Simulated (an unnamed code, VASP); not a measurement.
# BeAl: VASP beside the unnamed code

File INCAR:

```
SYSTEM = BeAl
ALGO = Normal
EDIFF = 1E-6
EDIFFG = -0.04
ENCUT = 600
GGA = PE
IBRION = 2
ISIF = 3
ISMEAR = 0
LASPH = .TRUE.
LCHARG = .FALSE.
LREAL = .FALSE.
LWAVE = .FALSE.
NELM = 60
NSW = 90
PREC = Accurate
SIGMA = 0.1
```

File KPOINTS:

```
k-points
0
G
  6 6 4
  0 0 0
```

File POSCAR:

```
BeAl
1.0
    3.1480963600      0.0000000000      0.0000000000
   -1.5740481800      2.7263314200      0.0000000000
    0.0000000000      0.0000000000      4.9115349000
Be Al
2 2
Direct
    0.0000000000      0.0000000000      0.0000000000
    0.0000000000      0.0000000000      0.5000000000
    0.3333333300      0.6666666700      0.2500000000
    0.6666666700      0.3333333300      0.7500000000
```

Input for the unnamed code:

```yaml
crystal:
  lattice:
    - [3.14809636, 0.0, 0.0]
    - [-1.57404818, 2.72633142, 0.0]
    - [0.0, 0.0, 4.9115349]
  atoms:
    - { symbol: Be, position: [0.0, 0.0, 0.0] }
    - { symbol: Be, position: [0.0, 0.0, 0.5] }
    - { symbol: Al, position: [0.33333333, 0.66666667, 0.25] }
    - { symbol: Al, position: [0.66666667, 0.33333333, 0.75] }
basis:
  ecutwfc: 420
kpoints:
  mp_grid: { grid: [6, 6, 4] }
hamiltonian:
  xc: pbe
scf:
  occupations: { method: gaussian, width: 0.1 }
  lower_state_search: "off"
output:
  forces: true
  stress: true
  eigenvalues: true
relax:
  adjacent_minimum: "off"
  f_tol: 0.04
  max_steps: 70
  cell: { stress_tol: 0.4 }
```

Change from the starting cell: species swapped into the CrTe type (P6_3/mmc, No. 194).

Alike in both runs: task relaxation of cell and atoms; functional PBE; k mesh 6 × 6 × 4; occupations gaussian, width 0.1 eV; no spin polarisation.

|  | VASP | unnamed code |
| --- | --- | --- |
| version | VASP 6.6.1 | unnamed code |
| potentials or method | VASP PAW PBE potentials, release 64 (Be, Al) | scalar-relativistic, plane waves, PAW |
| plane-wave cutoff (eV) | 600 | 420 |
| valence electrons in the cell | 10 | 10 |

```csv
,VASP,unnamed code,unnamed code less VASP
"gap on the k mesh at the Fermi level, each at its own relaxed structure (eV)",none,none,-
relaxed volume (Å³/atom),13.26,13.28,+0.020
relaxed length of the cell vector where the two differ most in proportion (Å),3.801,3.806,+0.0054
```

A gap of «none» marks a metal or a gap that the smearing closes.

The k mesh is coarse, so the values compare programs but aren't converged. Noted on VASP's run: the volume moved by over 15 %.

Run times:

- unnamed code: 11 s of wall time on 1 thread of an Arm Neoverse V1, started by `dft run input.yaml --threads 1 --pin off --max-ram 2560MiB --backend cpu --events-out ev --progress --plain --runs-dir out`.

Each time is that of a single run on a shared host, so it is rough. The unnamed code's time covers its whole relaxation, of 12 steps. The unnamed code was a development build. These times show the scale of the cost.
